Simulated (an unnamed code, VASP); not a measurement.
## Ta2N in VASP and in the unnamed code

```
Ta N
1.0
     5.29657    0.00000    0.00000
    -2.64829    4.58697    0.00000
     0.00000    0.00000    4.93918
Ta N
6 3
Direct
  0.66636 0.66636 0.75362
  0.00000 0.33364 0.75362
  0.33364 0.00000 0.75362
  0.33364 0.33364 0.24638
  0.00000 0.66636 0.24638
  0.66636 0.00000 0.24638
  0.66667 0.33333 0.50000
  0.33333 0.66667 0.50000
  0.00000 0.00000 0.00000
```

Alike in both runs: task relaxation of cell and atoms; functional LDA; k mesh 6 × 6 × 4; occupations gaussian, width 0.1 eV; no spin polarisation.

|  | VASP | unnamed code |
| --- | --- | --- |
| version | VASP 6.6.1 | unnamed code |
| potentials or method | VASP PAW LDA potentials, release 64 (Ta_pv, N), cutoff 600 eV | scalar-relativistic, plane waves, PAW |
| valence electrons in the cell | 81 | 93 |

VASP gave:

| Quantity | Value |
| --- | --- |
| gap on the k mesh at the Fermi level, each at its own relaxed structure (eV) | none |
| relaxed volume (Å³/atom) | 12.90 |
| relaxed cell length with the largest relative difference (Å) | 5.240 |

Q: Estimate the unnamed code's values.

A: gap on the k mesh at the Fermi level, each at its own relaxed structure (eV): none; relaxed volume (Å³/atom): 12.85; relaxed cell length with the largest relative difference (Å): 5.232.

LDA's correlation is that of Perdew and Zunger in VASP and of Perdew and Wang (1992) in the unnamed code. A gap of «none» marks a metal or a gap that the smearing closes. VASP's potentials hold 81 valence electrons a cell and the unnamed code's 93, so a difference there can come from the potentials and not from the codes.

Spin-orbit coupling is off throughout.

How long it took:

- unnamed code: 8 s of wall time on 8 threads of an Intel Xeon Platinum 8259CL (Skylake/Cascade Lake), started by `dft run input.yaml --threads 8 --pin off --max-ram 24576MiB --backend cpu --events-out ev --progress --plain --runs-dir out`.

Each run was timed once on a shared host, so it is rough. The unnamed code's time covers its whole relaxation, of 5 steps. The unnamed code was a development build. These times show the scale of the cost.
